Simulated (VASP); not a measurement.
# Ho4S (P-3m1) in VASP: single point with PBE

Aim: the single point of Ho4S with PBE.

Everything below comes from runs of VASP 6.6.1. Logs are shortened: lines on timing, memory, paths and dates and some standing lists are left out, and cuts for length are marked.

## (1) The cell of the first run

It takes space group P-3m1 (No. 164, trigonal). Conventional cell: a = 3.654 Å, b = 3.654 Å, c = 11.914 Å, α = 90.00°, β = 90.00°, γ = 120.00°. Ho (site symmetry 3m) has 3 S at 2.72 Å and 9 Ho at 3.56 to 3.65 Å within 3.7 Å. Ho (site symmetry 3m) has 12 Ho at 3.47 to 3.65 Å within 4.6 Å. Within 3.7 Å of S (site symmetry -3m) lie 6 Ho at 2.72 Å and 6 S at 3.65 Å.

The cell was generated, and may not be a known phase.

## (2) Single point, PBE

INCAR reads:

```
PREC = Accurate
ENCUT = 500
EDIFF = 1E-6
ISMEAR = 0
SIGMA = 0.2
LREAL = False
LASPH = True
NELM = 200
ALGO = Normal
ISIF = 2
LWAVE = False
LCHARG = False
GGA = PE
NBANDS = 29
GGA_COMPAT = False
LMAXMIX = 6
```

KPOINTS reads:

```
regular mesh
0
Gamma
  5 5 2
```

POSCAR reads:

```
Ho4S
1.0
    3.6544177792     -0.0000000031      0.0000000000
   -1.8272088869      3.1648186344      0.0000000000
    0.0000000000      0.0000000000     11.9137856335
Ho S
4 1
Direct
    0.3333333333      0.6666666667      0.8563805228
    0.3333333333      0.6666666667      0.3846208172
    0.6666666667      0.3333333333      0.1436194772
    0.6666666667      0.3333333333      0.6153791828
    0.0000000000      0.0000000000      0.0000000000
```

Potentials or basis: VASP PAW PBE potentials, release 64 (Ho_3, S), 4f in core.

Command:

```
$ cat potpaw_PBE.64/Ho_3/POTCAR potpaw_PBE.64/S/POTCAR > POTCAR
$ mpirun -np 1 vasp_std > vasp.out
```

OUTCAR:

```text
PREC = Accurate
   ENCUT = 500
   EDIFF = 1E-6
   ISMEAR = 0
   LREAL = False
   LASPH = True
   NELM = 200
   ISIF = 2
   GGA = PE

 ion  position               nearest neighbor table
   1  0.333  0.667  0.856-   5 2.72   5 2.72   5 2.72   4 3.56   4 3.56   4 3.56
   2  0.333  0.667  0.385-   4 3.47   4 3.47   4 3.47   3 3.56   3 3.56   3 3.56
   3  0.667  0.333  0.144-   5 2.72   5 2.72   5 2.72   2 3.56   2 3.56   2 3.56
   4  0.667  0.333  0.615-   2 3.47   2 3.47   2 3.47   1 3.56   1 3.56   1 3.56
   5  0.000  0.000  0.000-   1 2.72   3 2.72   3 2.72   1 2.72   3 2.72   1 2.72

  LATTYP: Found a hexagonal cell.
 ALAT       =     3.6544177792
 C/A-ratio  =     3.2601049889

  Lattice vectors:

 A1 = (   3.6544177792,  -0.0000000031,   0.0000000000)
 A2 = (  -1.8272088869,   3.1648186344,   0.0000000000)
 A3 = (   0.0000000000,   0.0000000000,  11.9137856335)

Analysis of symmetry for initial positions (statically):
=====================================================================
 Subroutine PRICEL returns:
 Original cell was already a primitive cell.

 Routine SETGRP: Setting up the symmetry group for a
 hexagonal supercell.

 Subroutine GETGRP returns: Found 12 space group operations
 (whereof 12 operations were pure point group operations)
 out of a pool of 24 trial point group operations.

The static configuration has the point symmetry D_3d.

Analysis of symmetry for dynamics (positions and initial velocities):
=====================================================================
 Subroutine PRICEL returns:
 Original cell was already a primitive cell.

 Routine SETGRP: Setting up the symmetry group for a
 hexagonal supercell.

 Subroutine GETGRP returns: Found 12 space group operations
 (whereof 12 operations were pure point group operations)
 out of a pool of 24 trial point group operations.

The dynamic configuration has the point symmetry D_3d.

 Subroutine INISYM returns: Found 12 space group operations
 (whereof 12 operations are pure point group operations),
 and found     1 'primitive' translations

----------------------------------------------------------------------------------------

                                     Primitive cell

  volume of cell :     137.7897

  direct lattice vectors                    reciprocal lattice vectors
     3.654417779 -0.000000003  0.000000000     0.273641401  0.157986936  0.000000000
    -1.827208887  3.164818634  0.000000000     0.000000000  0.315973873  0.000000000
     0.000000000  0.000000000 11.913785633     0.000000000  0.000000000  0.083936377

  length of vectors
     3.654417779  3.654417779 11.913785633     0.315973873  0.315973873  0.083936377

  position of ions in fractional coordinates (direct lattice)
     0.333333333  0.666666667  0.856380523
     0.333333333  0.666666667  0.384620817
     0.666666667  0.333333333  0.143619477
     0.666666667  0.333333333  0.615379183
     0.000000000  0.000000000  0.000000000

  ion indices of the primitive-cell ions
   primitive index   ion index
                 1           1
                 2           2
                 3           3
                 4           4
                 5           5

----------------------------------------------------------------------------------------

 KPOINTS: regular mesh

Automatic generation of k-mesh.
 Grid dimensions read from file:
 generate k-points for:    5    5    2

 Generating k-lattice:

  Cartesian coordinates                     Fractional coordinates (reciprocal lattice)
     0.054728280  0.031597387  0.000000000     0.200000000  0.000000000  0.000000000
     0.000000000  0.063194775  0.000000000     0.000000000  0.200000000  0.000000000
     0.000000000  0.000000000  0.041968188     0.000000000  0.000000000  0.500000000

  Length of vectors
     0.063194775  0.063194775  0.041968188

  Shift w.r.t. Gamma in fractional coordinates (k-lattice)
     0.000000000  0.000000000  0.000000000

 Subroutine IBZKPT returns following result:
 ===========================================

 Found     10 irreducible k-points:

 Following reciprocal coordinates:
            Coordinates               Weight
  0.000000  0.000000  0.000000      1.000000
  0.200000  0.000000  0.000000      6.000000
  0.400000  0.000000  0.000000      6.000000
  0.200000  0.200000  0.000000      6.000000
  0.400000  0.200000  0.000000      6.000000
  0.000000  0.000000  0.500000      1.000000
  0.200000  0.000000  0.500000      6.000000
  0.400000  0.000000  0.500000      6.000000
  0.200000  0.200000  0.500000      6.000000
  0.400000  0.200000  0.500000      6.000000
   k-points           NKPTS =     10   k-points in BZ     NKDIM =     10   number of bands    NBANDS=     29
   number of dos      NEDOS =    301   number of ions     NIONS =      5
   total plane-waves  NPLWV =  70560
   dimension x,y,z NGX =    28 NGY =   28 NGZ =   90
   dimension x,y,z NGXF=    56 NGYF=   56 NGZF=  180
   ions per type =               4   1
   NGX,Y,Z   is equivalent  to a cutoff of  12.74, 12.74, 12.56 a.u.
   NGXF,Y,Z  is equivalent  to a cutoff of  25.48, 25.48, 25.12 a.u.
 SYSTEM =  unknown system
   PREC   = accura    normal or accurate (medium, high low for compatibility)
   ISTART =      0    job   : 0-new  1-cont  2-samecut
   ICHARG =      2    charge: 1-file 2-atom 10-const
   ISPIN  =      1    spin polarized calculation?
   LNONCOLLINEAR =      F non collinear calculations
   LSORBIT =      F    spin-orbit coupling
   LASPH  =      T    aspherical Exc in radial PAW
   ENCUT  =  500.0 eV  36.75 Ry    6.06 a.u.   6.66  6.66 21.72*2*pi/ulx,y,z
   NELM   =    200;   NELMIN=  2; NELMDL= -5     # of ELM steps
   EDIFF  = 0.1E-05   stopping-criterion for ELM
   LREAL  =      F    real-space projection
   EDIFFG = 0.1E-04   stopping-criterion for IOM
   NSW    =      0    number of steps for IOM
   IBRION =     -1    ionic relax: 0-MD 1-quasi-New 2-CG
   NFREE  =      0    steps in history (QN), initial steepest desc. (CG)
   ISIF   =      2    stress and relaxation
   ISYM   =      2    0-nonsym 1-usesym 2-fastsym
   POTIM  = 0.5000    time-step for ionic-motion
   TEBEG  =    0.0;   TEEND  =   0.0 temperature during run
   PSTRESS=    0.0 pullay stress
   NELECT =      42.0000    total number of electrons
   NUPDOWN=      -1.0000    fix difference up-down
   EMIN   =  10.00;   EMAX   =-10.00  energy-range for DOS
   EFERMI =   0.00;   METHOD = LEGACY
   ISMEAR =     0;   SIGMA  =   0.20  broadening in eV -4-tet -1-fermi 0-gaus
   EFERMI_NEDOS =   21; number of points for ismear=-14 and -15
   IALGO  =     38    algorithm
   IMIX   =      4    mixing-type and parameters
     AMIX     =   0.40;   BMIX     =  1.00
     AMIX_MAG =   1.60;   BMIX_MAG =  1.00
  volume/ion in A,a.u.               =      27.56       185.97
  Fermi-wavevector in a.u.,A,eV,Ry     =   1.101757  2.082018 16.515671  1.213868
  Thomas-Fermi vector in A             =   2.238189
   LORBIT       =      0    0 simple, 1 ext, 2 COOP (PROOUT), +10 PAW based schemes
   GGA     = PE    functional components
   LHFCALC =     F    Hartree Fock is set to
   AEXX    =    0.0000 exact exchange contribution
   IVDW    =     0    specifies the selected vdW correction
   LEPSILON=     F    determine dielectric tensor
   LRPA    =     F    only Hartree local field effects (RPA)
 non-spin polarized calculation
 Gauss-broadening in eV      SIGMA  =   0.20
  energy-cutoff  :      500.00
  volume of cell :      137.79
 maximum number of plane-waves:      3524
 NGX is ok and might be reduce to    28
   NGX = 13   NGY = 13   NGZ = 43

 number of electron      41.9999999 magnetization

 Free energy of the ion-electron system (eV)
  ---------------------------------------------------
  ext. energy  EPLUGINS =         0.00000000
  ---------------------------------------------------
  free energy    TOTEN  =       -25.99001046 eV

  energy without entropy =      -25.86461072  energy(sigma->0) =      -25.92731059

 E-fermi :   3.7579     XC(G=0): -10.0197

 val. band max:        3.7137019466   @ k =   0.4000   0.2000   0.5000
 cond. band min:       3.7745866415   @ k =   0.2000   0.0000   0.5000
 fundamental gap:      0.0608846949
 Fermi energy:         3.7579190703

 k-point     1 :       0.0000    0.0000    0.0000
  band No.  band energies     occupation
      1     -20.6836      2.00000
      2     -20.4801      2.00000
      3     -20.3226      2.00000
      4     -20.2370      2.00000
      5     -20.2370      2.00000
      6     -20.2289      2.00000
[... 21 lines left out ...]
     28       5.8134      0.00000
     29       5.8324      0.00000

 k-point     2 :       0.2000    0.0000    0.0000
  band No.  band energies     occupation
      1     -20.6266      2.00000
      2     -20.4734      2.00000
      3     -20.4114      2.00000
      4     -20.3738      2.00000
      5     -20.2747      2.00000
      6     -20.2738      2.00000
[... 21 lines left out ...]
     28       6.1245      0.00000
     29       6.2620      0.00000

 k-point     3 :       0.4000    0.0000    0.0000
  band No.  band energies     occupation
      1     -20.6413      2.00000
      2     -20.5918      2.00000
      3     -20.5014      2.00000
      4     -20.4828      2.00000
      5     -20.3534      2.00000
      6     -20.3296      2.00000
[... 21 lines left out ...]
     28       6.2158      0.00000
     29       7.1974      0.00000

 k-point     4 :       0.2000    0.2000    0.0000
  band No.  band energies     occupation
      1     -20.5846      2.00000
      2     -20.5219      2.00000
      3     -20.4995      2.00000
      4     -20.4566      2.00000
      5     -20.3798      2.00000
      6     -20.3380      2.00000
[... 149 lines left out ...]
     28       6.7794      0.00000
     29       7.1975      0.00000

 k-point     9 :       0.2000    0.2000    0.5000
  band No.  band energies     occupation
      1     -20.5859      2.00000
      2     -20.5278      2.00000
      3     -20.5023      2.00000
      4     -20.4422      2.00000
      5     -20.3643      2.00000
      6     -20.3513      2.00000
[... 21 lines left out ...]
     28       6.3501      0.00000
     29       6.8208      0.00000

 k-point    10 :       0.4000    0.2000    0.5000
  band No.  band energies     occupation
      1     -20.6243      2.00000
      2     -20.5733      2.00000
      3     -20.4967      2.00000
      4     -20.4607      2.00000
      5     -20.4309      2.00000
      6     -20.4126      2.00000
[... 21 lines left out ...]
     28       6.5690      0.00000
     29       7.0932      0.00000

------------------------ aborting loop because EDIFF is reached ----------------------------------------

  FORCE on cell =-STRESS in cart. coord.  units (eV):
  Direction    XX          YY          ZZ          XY          YZ          ZX
  --------------------------------------------------------------------------------------
  -------------------------------------------------------------------------------------
  Total        0.7665724      0.7665724      0.7599524      0.0000000      0.0000000     -0.0000000
  in kB        8.9134734      8.9134734      8.8364977      0.0000000      0.0000000     -0.0000000
  external PRESSURE =       8.8878148 kB  Pullay stress =       0.0000000 kB

 VOLUME and BASIS-vectors are now :
 -----------------------------------------------------------------------------
  energy-cutoff  :      500.00
  volume of cell :      137.79
      direct lattice vectors                 reciprocal lattice vectors
     3.654417779 -0.000000003  0.000000000     0.273641401  0.157986936  0.000000000
    -1.827208887  3.164818634  0.000000000     0.000000000  0.315973873  0.000000000
     0.000000000  0.000000000 11.913785633     0.000000000  0.000000000  0.083936377

 POSITION                                       TOTAL-FORCE (eV/Angst)
 -----------------------------------------------------------------------------------
      0.00000      2.10988     10.20273         0.000000     -0.000000     -0.064444
      0.00000      2.10988      4.58229        -0.000000     -0.000000     -0.014409
      1.82721      1.05494      1.71105        -0.000000      0.000000      0.064444
      1.82721      1.05494      7.33150         0.000000      0.000000      0.014409
      0.00000      0.00000      0.00000        -0.000000     -0.000000      0.000000
 -----------------------------------------------------------------------------------
    total drift:                               -0.000000      0.000000      0.000000

  FREE ENERGIE OF THE ION-ELECTRON SYSTEM (eV)
  ---------------------------------------------------
  free  energy   TOTEN  =       -25.9900104646 eV

  energy  without entropy=      -25.8646107228  energy(sigma->0) =      -25.92731059
```

It took 66 s on 1 thread of Intel Xeon Platinum 8175M at 2.50GHz (Skylake/Cascade Lake), shared host; peak memory 0.26 GiB.

What came out:

* Free energy: -25.9900 eV
* Pressure: 0.9 GPa
* Largest force: 0.064 eV/Å
* Band gap on the k mesh: zero (bands 21 and 22 overlap by 0.79 eV)

Forces on the atoms (eV/Å):
```
Ho   0.000  0.000 -0.064
Ho   0.000  0.000 -0.014
Ho   0.000  0.000  0.064
Ho   0.000  0.000  0.014
S    0.000  0.000  0.000
```

Caveat: the k points lie up to 0.40 Å⁻¹ apart, too coarse for converged energies and pressures of a metal; spin-orbit coupling is left out, which moves the levels of the heavy elements; the 4f electrons are frozen in the core, so they carry no moment and show no levels; the run has no spin polarisation.

The gap in the log of VASP goes by the Fermi energy; the results here count the filled bands.